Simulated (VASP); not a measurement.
Write the native input for VASP 6.6.1 that does the following.

| Property | Result |
| --- | --- |
| Task | single point |
| Functional | PBEsol |
| Potentials or basis | VASP PAW PBE potentials, release 64 (Se, Pt) |
| Cutoff | 520 eV |
| k mesh | 9 × 9 × 1 |
| Occupations | gaussian, width 0.1 eV |
| Spin | non-collinear spin, zero start, spin-orbit coupling |
| Starting moments | [[0.0, 0.0, 0.0], [0.0, 0.0, 0.0], [0.0, 0.0, 0.0], [0.0, 0.0, 0.0], [0.0, 0.0, 0.0]] μB |
| Dipole correction | yes |
| Further INCAR settings | ALGO = Normal; EDIFF = 1e-07; NBANDS = 49 |

The structure of PtSe4 lies in POSCAR:

```
PtSe4
1.0
    3.7603063796      0.0000000000      0.0000000000
   -1.8801531898      3.2565208507      0.0000000000
    0.0000000000      0.0000000000     22.1900263333
Se Pt
4 1
Direct
    0.3333333333      0.6666666667      0.3590840987
    0.6666666667      0.3333333333      0.4370293495
    0.3333333333      0.6666666667      0.5629706545
    0.6666666667      0.3333333333      0.6409158888
    0.0000000000      0.0000000000      0.5000000085
```

The input as run:

INCAR

```
  PREC = Accurate
  ENCUT = 520
  EDIFF = 1E-7
  ISMEAR = 0
  SIGMA = 0.1
  LREAL = False
  LASPH = True
  NELM = 150
  ALGO = Normal
  ISIF = 2
  LWAVE = False
  LCHARG = False
  MAGMOM = 0 0 0 0 0 0 0 0 0 0 0 0 0 0 0
  LORBIT = 11
  LSORBIT = True
  GGA_COMPAT = False
  LORBMOM = True
  LMAXMIX = 4
  LDIPOL = True
  IDIPOL = 3
  DIPOL = 0.5 0.5 0.500
  GGA = PS
  NBANDS = 49
```

KPOINTS

```
regular mesh
0
Gamma
  9 9 1
```

Potentials or basis: VASP PAW PBE potentials, release 64 (Se, Pt).

The run is started by

```console
$ cat potpaw_PBE.64/Se/POTCAR potpaw_PBE.64/Pt/POTCAR > POTCAR
$ mpirun -np 1 vasp_ncl > vasp.out
```

It gave:

- Largest force: 0.026 eV/Å
- Net moment: 0.00 μB per cell
- Valence electrons inside the program's atomic spheres: Se 3.65, 3.68 (each value once); Pt 9.31

Caveat: the PAW data sets were made with another functional, which shifts forces and pressure a little.

Wall time 5.9 min on 1 thread of AMD EPYC 9R45 96-Core Processor (Zen 5), with other jobs on the host, peak memory 0.92 GiB.
